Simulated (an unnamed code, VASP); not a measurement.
# One calculation of Al3BN2, two programs

```
Al B N
1.0
     5.28338    0.00000    0.00000
    -2.64169    4.57554    0.00000
     0.00000    0.00000    2.64560
Al B N
3 1 2
Direct
  0.50000 0.00000 0.50000
  0.50000 0.50000 0.50000
  0.00000 0.50000 0.50000
  0.00000 0.00000 0.00000
  0.33333 0.66667 0.00000
  0.66667 0.33333 0.00000
```

Change from the starting cell: species swapped into the GdCo3B2 type (P6/mmm, No. 191).

Alike in both runs: functional PBE; k mesh 6 × 6 × 6; occupations gaussian, width 0.1 eV; no spin polarisation.

The unnamed code relaxed the structure, and its values are those at the end. VASP's run is a single point on that final structure, the one shown.

```csv
,VASP,unnamed code
version,VASP 6.6.1,unnamed code
potentials or method,"VASP PAW PBE potentials, release 64 (Al, B, N)","scalar-relativistic, plane waves, PAW"
plane-wave cutoff (eV),520,420
valence electrons in the cell,22,22
```

The unnamed code gave:

```
gap on the k mesh at the Fermi level (eV) : none
pressure (GPa)                            : 0.0
```

Task: Estimate VASP's values.

Result: gap on the k mesh at the Fermi level (eV): none; pressure (GPa): -0.2.

A gap of «none» marks a metal or a gap that the smearing closes.

The k mesh is coarse, so the values compare programs but aren't converged.

Cost of the runs:

- unnamed code: 24 s of wall time on 1 thread of an Intel Xeon at 2.7 GHz, started by `dft run input.yaml --threads 1 --pin off --max-ram 2560MiB --backend cpu --events-out ev --progress --plain --runs-dir out`.

Each run was timed once on a shared host, so it is rough. The unnamed code's time covers its whole relaxation, of 8 steps. The unnamed code was a development build.
